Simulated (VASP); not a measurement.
# MgO (Fm-3m) in VASP: relaxation of cell and atoms with LDA

Aim: the relaxation of cell and atoms of MgO with LDA.

Everything below comes from runs of VASP 6.6.1. Logs are shortened: lines on timing, memory, paths and dates and some standing lists are left out, and cuts for length are marked.

## Step 1: The cell of the first run

The structure is cubic, space group Fm-3m (No. 225). The conventional cell has a = 4.163 Å, b = 4.163 Å, c = 4.163 Å, α = 90.00°, β = 90.00°, γ = 90.00°. Mg (site symmetry m-3m) has 6 O at 2.08 Å within 2.8 Å. Within 2.8 Å of O (site symmetry m-3m) lie 6 Mg at 2.08 Å.

## Step 2: Relaxation of cell and atoms, LDA

The input, INCAR:

```
SYSTEM = MgO
PREC = Accurate ; ENCUT = 840
EDIFF = 1E-7 ; ISMEAR = 0
SIGMA = 0.02 ; LREAL = .FALSE.
LASPH = .TRUE. ; NELM = 120
ALGO = Normal ; ISIF = 3
LWAVE = .FALSE. ; LCHARG = .FALSE.
GGA = CA ; IBRION = 2
NSW = 100 ; EDIFFG = -0.002
GGA_COMPAT = .FALSE. ; NELMIN = 4
```

The input, KPOINTS:

```
regular mesh
0
G
  10 10 10
  0 0 0
```

The input, POSCAR:

```
MgO
1.0
    0.0000000000      2.0815711844      2.0815711844
    2.0815711844      0.0000000000      2.0815711844
    2.0815711844      2.0815711844      0.0000000000
Mg O
1 1
Direct
    0.0000000000      0.0000000000      0.0000000000
    0.5000000000      0.5000000000      0.5000000000
```

Potentials or basis: VASP PAW LDA potentials, release 64 (Mg_sv, O).

On the command line:

```sh
> cat potpaw_LDA.64/Mg_sv/POTCAR potpaw_LDA.64/O/POTCAR > POTCAR
> mpirun -np 1 vasp_std > vasp.out
```

OUTCAR:

```text
SYSTEM = MgO
   PREC = Accurate
   ENCUT = 840
   EDIFF = 1E-7
   ISMEAR = 0
   LREAL = .FALSE.
   LASPH = .TRUE.
   NELM = 120
   ISIF = 3
   GGA = CA
   IBRION = 2
   NSW = 100
   EDIFFG = -0.002
   NELMIN = 4

 ion  position               nearest neighbor table
   1  0.000  0.000  0.000-   2 2.08   2 2.08   2 2.08   2 2.08   2 2.08   2 2.08
   2  0.500  0.500  0.500-   1 2.08   1 2.08   1 2.08   1 2.08   1 2.08   1 2.08

  LATTYP: Found a face centered cubic cell.
 ALAT       =     4.1631423688

  Lattice vectors:

 A1 = (   0.0000000000,   2.0815711844,   2.0815711844)
 A2 = (   2.0815711844,   0.0000000000,   2.0815711844)
 A3 = (   2.0815711844,   2.0815711844,   0.0000000000)

Analysis of symmetry for initial positions (statically):
=====================================================================
 Subroutine PRICEL returns:
 Original cell was already a primitive cell.

 Routine SETGRP: Setting up the symmetry group for a
 face centered cubic supercell.

 Subroutine GETGRP returns: Found 48 space group operations
 (whereof 48 operations were pure point group operations)
 out of a pool of 48 trial point group operations.

The static configuration has the point symmetry O_h .

Analysis of symmetry for dynamics (positions and initial velocities):
=====================================================================
 Subroutine PRICEL returns:
 Original cell was already a primitive cell.

 Routine SETGRP: Setting up the symmetry group for a
 face centered cubic supercell.

 Subroutine GETGRP returns: Found 48 space group operations
 (whereof 48 operations were pure point group operations)
 out of a pool of 48 trial point group operations.

The dynamic configuration has the point symmetry O_h .

 Subroutine INISYM returns: Found 48 space group operations
 (whereof 48 operations are pure point group operations),
 and found     1 'primitive' translations

----------------------------------------------------------------------------------------

                                     Primitive cell

  volume of cell :      18.0386

  direct lattice vectors                    reciprocal lattice vectors
     0.000000000  2.081571184  2.081571184    -0.240203171  0.240203171  0.240203171
     2.081571184  0.000000000  2.081571184     0.240203171 -0.240203171  0.240203171
     2.081571184  2.081571184  0.000000000     0.240203171  0.240203171 -0.240203171

  length of vectors
     2.943786200  2.943786200  2.943786200     0.416044097  0.416044097  0.416044097

  position of ions in fractional coordinates (direct lattice)
     0.000000000  0.000000000  0.000000000
     0.500000000  0.500000000  0.500000000

  ion indices of the primitive-cell ions
   primitive index   ion index
                 1           1
                 2           2

----------------------------------------------------------------------------------------

 KPOINTS: regular mesh

Automatic generation of k-mesh.
 Grid dimensions read from file:
 generate k-points for:   10   10   10

 Generating k-lattice:

  Cartesian coordinates                     Fractional coordinates (reciprocal lattice)
    -0.024020317  0.024020317  0.024020317     0.100000000  0.000000000  0.000000000
     0.024020317 -0.024020317  0.024020317     0.000000000  0.100000000  0.000000000
     0.024020317  0.024020317 -0.024020317     0.000000000  0.000000000  0.100000000

  Length of vectors
     0.041604410  0.041604410  0.041604410

  Shift w.r.t. Gamma in fractional coordinates (k-lattice)
     0.000000000  0.000000000  0.000000000

 Subroutine IBZKPT returns following result:
 ===========================================

 Found     47 irreducible k-points:

 Following reciprocal coordinates:
            Coordinates               Weight
  0.000000  0.000000  0.000000      1.000000
  0.100000  0.000000  0.000000      8.000000
  0.200000  0.000000  0.000000      8.000000
  0.300000  0.000000  0.000000      8.000000
  0.400000  0.000000  0.000000      8.000000
  0.500000  0.000000  0.000000      4.000000
[... 16 lines left out ...]
  0.300000  0.300000  0.000000      6.000000
  0.400000  0.300000  0.000000     24.000000
 [... further k-points ...]
   k-points           NKPTS =     47   k-points in BZ     NKDIM =     47   number of bands    NBANDS=     12
   number of dos      NEDOS =    301   number of ions     NIONS =      2
   total plane-waves  NPLWV =  21952
   dimension x,y,z NGX =    28 NGY =   28 NGZ =   28
   dimension x,y,z NGXF=    56 NGYF=   56 NGZF=   56
   ions per type =               1   1
   NGX,Y,Z   is equivalent  to a cutoff of  15.81, 15.81, 15.81 a.u.
   NGXF,Y,Z  is equivalent  to a cutoff of  31.63, 31.63, 31.63 a.u.
 SYSTEM =  MgO
   PREC   = accura    normal or accurate (medium, high low for compatibility)
   ISTART =      0    job   : 0-new  1-cont  2-samecut
   ICHARG =      2    charge: 1-file 2-atom 10-const
   ISPIN  =      1    spin polarized calculation?
   LNONCOLLINEAR =      F non collinear calculations
   LSORBIT =      F    spin-orbit coupling
   LASPH  =      T    aspherical Exc in radial PAW
   ENCUT  =  840.0 eV  61.74 Ry    7.86 a.u.   6.96  6.96  6.96*2*pi/ulx,y,z
   NELM   =    120;   NELMIN=  4; NELMDL= -5     # of ELM steps
   EDIFF  = 0.1E-06   stopping-criterion for ELM
   LREAL  =      F    real-space projection
   EDIFFG = -.2E-02   stopping-criterion for IOM
   NSW    =    100    number of steps for IOM
   IBRION =      2    ionic relax: 0-MD 1-quasi-New 2-CG
   NFREE  =      1    steps in history (QN), initial steepest desc. (CG)
   ISIF   =      3    stress and relaxation
   ISYM   =      2    0-nonsym 1-usesym 2-fastsym
   POTIM  = 0.5000    time-step for ionic-motion
   TEBEG  =    0.0;   TEEND  =   0.0 temperature during run
   PSTRESS=    0.0 pullay stress
   NELECT =      16.0000    total number of electrons
   NUPDOWN=      -1.0000    fix difference up-down
   EMIN   =  10.00;   EMAX   =-10.00  energy-range for DOS
   EFERMI =   0.00;   METHOD = LEGACY
   ISMEAR =     0;   SIGMA  =   0.02  broadening in eV -4-tet -1-fermi 0-gaus
   EFERMI_NEDOS =   21; number of points for ismear=-14 and -15
   IALGO  =     38    algorithm
   IMIX   =      4    mixing-type and parameters
     AMIX     =   0.40;   BMIX     =  1.00
     AMIX_MAG =   1.60;   BMIX_MAG =  1.00
  volume/ion in A,a.u.               =       9.02        60.87
  Fermi-wavevector in a.u.,A,eV,Ry     =   1.572945  2.972435 33.662939  2.474156
  Thomas-Fermi vector in A             =   2.674303
   LORBIT       =      0    0 simple, 1 ext, 2 COOP (PROOUT), +10 PAW based schemes
   GGA     = CA    functional components
   LHFCALC =     F    Hartree Fock is set to
   AEXX    =    0.0000 exact exchange contribution
   IVDW    =     0    specifies the selected vdW correction
   LEPSILON=     F    determine dielectric tensor
   LRPA    =     F    only Hartree local field effects (RPA)
 conjugate gradient relaxation of ions
 non-spin polarized calculation
 Gauss-broadening in eV      SIGMA  =   0.02
  energy-cutoff  :      840.00
  volume of cell :       18.04
 maximum number of plane-waves:      1010
   NGX = 13   NGY = 13   NGZ = 13

--------------------------------------- Ionic step        1  -------------------------------------------

 number of electron      15.9999996 magnetization

 Free energy of the ion-electron system (eV)
  ---------------------------------------------------
  ext. energy  EPLUGINS =         0.00000000
  ---------------------------------------------------
  free energy    TOTEN  =       -13.23365602 eV

  energy without entropy =      -13.23365602  energy(sigma->0) =      -13.23365602

------------------------ aborting loop because EDIFF is reached ----------------------------------------

  FORCE on cell =-STRESS in cart. coord.  units (eV):
  Direction    XX          YY          ZZ          XY          YZ          ZX
  --------------------------------------------------------------------------------------
  -------------------------------------------------------------------------------------
  Total        0.0138514      0.0138514      0.0138514      0.0000000      0.0000000      0.0000000
  in kB        1.2302671      1.2302671      1.2302671      0.0000000      0.0000000      0.0000000
  external PRESSURE =       1.2302671 kB  Pullay stress =       0.0000000 kB

 VOLUME and BASIS-vectors are now :
 -----------------------------------------------------------------------------
  energy-cutoff  :      840.00
  volume of cell :       18.04
      direct lattice vectors                 reciprocal lattice vectors
     0.000000000  2.081571184  2.081571184    -0.240203171  0.240203171  0.240203171
     2.081571184  0.000000000  2.081571184     0.240203171 -0.240203171  0.240203171
     2.081571184  2.081571184  0.000000000     0.240203171  0.240203171 -0.240203171

 POSITION                                       TOTAL-FORCE (eV/Angst)
 -----------------------------------------------------------------------------------
      0.00000      0.00000      0.00000        -0.000000      0.000000     -0.000000
      2.08157      2.08157      2.08157         0.000000     -0.000000      0.000000
 -----------------------------------------------------------------------------------
    total drift:                                0.000000      0.000000      0.000000

  FREE ENERGIE OF THE ION-ELECTRON SYSTEM (eV)
  ---------------------------------------------------
  free  energy   TOTEN  =       -13.2336560153 eV

  energy  without entropy=      -13.2336560153  energy(sigma->0) =      -13.23365602

--------------------------------------- Ionic step        2  -------------------------------------------

 number of electron      15.9999996 magnetization

 Free energy of the ion-electron system (eV)
  ---------------------------------------------------
  ext. energy  EPLUGINS =         0.00000000
  ---------------------------------------------------
  free energy    TOTEN  =       -13.23366575 eV

  energy without entropy =      -13.23366575  energy(sigma->0) =      -13.23366575

 E-fermi :   3.0644     XC(G=0): -12.1103

 val. band max:        2.8309897285   @ k =   0.0000   0.0000   0.0000
 cond. band min:       7.8373947513   @ k =   0.0000   0.0000   0.0000
 fundamental gap:      5.0064050228
 Fermi energy:         3.0644382418

 k-point     1 :       0.0000    0.0000    0.0000
  band No.  band energies     occupation
      1     -68.3949      2.00000
      2     -35.8521      2.00000
      3     -35.8521      2.00000
      4     -35.8521      2.00000
      5     -14.3338      2.00000
      6       2.8310      2.00000
      7       2.8310      2.00000
      8       2.8310      2.00000
      9       7.8374      0.00000
     10      18.5463      0.00000
     11      18.5463      0.00000
     12      18.5463      0.00000

 k-point     2 :       0.1000    0.0000    0.0000
  band No.  band energies     occupation
      1     -68.3939      2.00000
      2     -35.8622      2.00000
      3     -35.8530      2.00000
      4     -35.8530      2.00000
      5     -14.2139      2.00000
      6       2.1664      2.00000
      7       2.7575      2.00000
      8       2.7575      2.00000
      9       8.4559      0.00000
     10      17.3123      0.00000
     11      18.7987      0.00000
     12      18.7987      0.00000
[... 301 lines left out ...]
 k-point    23 :       0.3000    0.3000    0.0000
  band No.  band energies     occupation
      1     -68.3855      2.00000
      2     -35.9129      2.00000
      3     -35.8748      2.00000
      4     -35.8748      2.00000
      5     -13.2251      2.00000
      6      -0.4427      2.00000
      7       1.8454      2.00000
      8       1.8454      2.00000
      9      11.9142      0.00000
     10      13.1005      0.00000
     11      17.3526      0.00000
     12      20.8804      0.00000

 k-point    24 :       0.4000    0.3000    0.0000
  band No.  band energies     occupation
      1     -68.3832      2.00000
      2     -35.9256      2.00000
      3     -35.8814      2.00000
      4     -35.8784      2.00000
      5     -12.9500      2.00000
      6      -0.8933      2.00000
      7       1.4582      2.00000
      8       1.6907      2.00000
      9      12.5203      0.00000
     10      12.9533      0.00000
     11      16.5323      0.00000
     12      21.1466      0.00000

 [... further k-points ...]

------------------------ aborting loop because EDIFF is reached ----------------------------------------

  FORCE on cell =-STRESS in cart. coord.  units (eV):
  Direction    XX          YY          ZZ          XY          YZ          ZX
  --------------------------------------------------------------------------------------
  -------------------------------------------------------------------------------------
  Total        0.0028550      0.0028550      0.0028550      0.0000000     -0.0000000      0.0000000
  in kB        0.2533253      0.2533253      0.2533253      0.0000000     -0.0000000      0.0000000
  external PRESSURE =       0.2533253 kB  Pullay stress =       0.0000000 kB

 VOLUME and BASIS-vectors are now :
 -----------------------------------------------------------------------------
  energy-cutoff  :      840.00
  volume of cell :       18.06
      direct lattice vectors                 reciprocal lattice vectors
     0.000000000  2.082266665  2.082266665    -0.240122943  0.240122943  0.240122943
     2.082266665  0.000000000  2.082266665     0.240122943 -0.240122943  0.240122943
     2.082266665  2.082266665 -0.000000000     0.240122943  0.240122943 -0.240122943

 POSITION                                       TOTAL-FORCE (eV/Angst)
 -----------------------------------------------------------------------------------
      4.16453      2.08227      2.08227        -0.000000      0.000000     -0.000000
      2.08227      2.08227      2.08227         0.000000     -0.000000      0.000000
 -----------------------------------------------------------------------------------
    total drift:                                0.000000      0.000000      0.000000

  FREE ENERGIE OF THE ION-ELECTRON SYSTEM (eV)
  ---------------------------------------------------
  free  energy   TOTEN  =       -13.2336657452 eV

  energy  without entropy=      -13.2336657452  energy(sigma->0) =      -13.23366575

 reached required accuracy - stopping structural energy minimisation
```

Wall time 21 s (1 thread of AMD EPYC 7R13 (Zen 3), shared host); peak memory 0.12 GiB.

Results:

- Free energy: -13.2337 eV
- Relaxed volume: 9.03 Å³/atom
- Relaxed cell: a = 2.945 Å, b = 2.945 Å, c = 2.945 Å, α = 60.00°, β = 60.00°, γ = 60.00°
- Space group after relaxing (to 0.1 Å): Fm-3m (No. 225)
- Energy gained by relaxing: 0.0 meV/atom
- Ionic steps: 2
- Pressure after relaxing: 0.0 GPa
- Band gap on the k mesh: 5.01 eV

Final structure:
```
Mg O
1.0
     0.00000    2.08227    2.08227
     2.08227    0.00000    2.08227
     2.08227    2.08227    0.00000
Mg O
1 1
Direct
  0.00000 0.00000 0.00000
  0.50000 0.50000 0.50000
```
